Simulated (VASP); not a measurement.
Set up this calculation in VASP 6.6.1, as the native input.

```
Task                   : relaxation of cell and atoms
Functional             : PBE
Potentials or basis    : VASP PAW PBE potentials, release 64 (Ca_sv, Ta_pv)
Cutoff                 : 600 eV
k mesh                 : 10 × 10 × 10
Occupations            : gaussian, width 0.1 eV
Spin                   : no spin polarisation
Dipole correction      : no
Further INCAR settings : ALGO = Fast; EDIFF = 1e-06; IBRION = 2; EDIFFG = -0.01; NSW = 100; ISIF = 3
```

The structure of CaTa3 lies in POSCAR:

```
CaTa3
1.0
    4.3476828065      0.0000000000      0.0000000000
    0.0000000000      4.3476828065      0.0000000000
    0.0000000000      0.0000000000      4.3476828065
Ca Ta
1 3
Direct
    0.0000000000      0.0000000000      0.0000000000
    0.0000000000      0.5000000000      0.5000000000
    0.5000000000      0.0000000000      0.5000000000
    0.5000000000      0.5000000000      0.0000000000
```

The input as run:

INCAR

```
SYSTEM = CaTa3
  PREC = Accurate
  ENCUT = 600
  EDIFF = 1E-6
  ISMEAR = 0
  SIGMA = 0.1
  LREAL = .FALSE.
  LASPH = .TRUE.
  NELM = 100
  ALGO = Fast
  ISIF = 3
  LWAVE = .FALSE.
  LCHARG = .FALSE.
  GGA = PE
  IBRION = 2
  NSW = 100
  EDIFFG = -0.01
```

KPOINTS

```
regular mesh
0
G
  10 10 10
  0 0 0
```

Potentials or basis: VASP PAW PBE potentials, release 64 (Ca_sv, Ta_pv).

Launch:

```sh
$ cat potpaw_PBE.64/Ca_sv/POTCAR potpaw_PBE.64/Ta_pv/POTCAR > POTCAR
$ mpirun -np 1 vasp_std > vasp.out
```

Results of the run:

```
Relaxed volume                        : 20.58 Å³/atom
Relaxed cell                          : a = 4.350 Å, b = 4.350 Å, c = 4.350 Å, α = 90.00°, β = 90.00°, γ = 90.00°
Space group after relaxing (to 0.1 Å) : Pm-3m (No. 221)
Energy gained by relaxing             : 0.0 meV/atom
Ionic steps                           : 3
Pressure after relaxing               : 0.0 GPa
Band gap on the k mesh                : zero (an odd number of electrons rules out a gap without spin polarisation)
```

Caveat: spin-orbit coupling is left out, which moves the levels of the heavy elements.

Run time: 2.1 min on 1 thread of Intel(R) Xeon(R) 6975P-C (Granite Rapids) (shared host), peak memory 0.3 GiB.
